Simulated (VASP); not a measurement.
Write the native input for VASP 6.6.1 that does the following.

* Task: single point
* Functional: PBE
* Potentials or basis: VASP PAW PBE potentials, release 64 (Ca_sv, F)
* Cutoff: 520 eV
* k mesh: 8 × 8 × 8
* Occupations: gaussian, width 0.05 eV
* Spin: no spin polarisation
* Dipole correction: no
* Further INCAR settings: ALGO = Normal; EDIFF = 1e-07; NBANDS = 19

The structure of CaF2 lies in POSCAR:

```
CaF2
1.0
    0.0000000000      2.5127500000      2.8405000000
    2.5127500000      0.0000000000      2.8405000000
    2.5127500000      2.5127500000      0.0000000000
Ca F
1 2
Direct
    0.0000000000      0.0000000000      0.0000000000
    0.2500000000      0.2500000000      0.2500000000
    0.7500000000      0.7500000000      0.7500000000
```

This cell differs from its parent crystal: strain -0.080 along x and y, +0.040 along z.

These files were run (other wordings do the same):

INCAR

```
SYSTEM = CaF2
PREC = Accurate
ENCUT = 520
EDIFF = 1E-7
ISMEAR = 0
SIGMA = 0.05
LREAL = .FALSE.
LASPH = .TRUE.
NELM = 60
ALGO = Normal
ISIF = 2
LWAVE = .FALSE.
LCHARG = .FALSE.
GGA = PE
NBANDS = 19
```

KPOINTS

```
Automatic mesh
0
G
  8 8 8
  0 0 0
```

Potentials or basis: VASP PAW PBE potentials, release 64 (Ca_sv, F).

Command:

```console
$ cat potpaw_PBE.64/Ca_sv/POTCAR potpaw_PBE.64/F/POTCAR > POTCAR
$ mpirun -np 1 vasp_std > vasp.out
```

Results of the run:

```
Pressure               : 17.4 GPa
Band gap on the k mesh : 7.23 eV, indirect (least direct gap 7.50 eV)
```

Caveat: the cell differs from its parent crystal (strain -0.080 along x and y, +0.040 along z).

Run time: 68 s on 1 thread of Intel Xeon 6975P-C (shared host), peak memory 0.18 GiB.
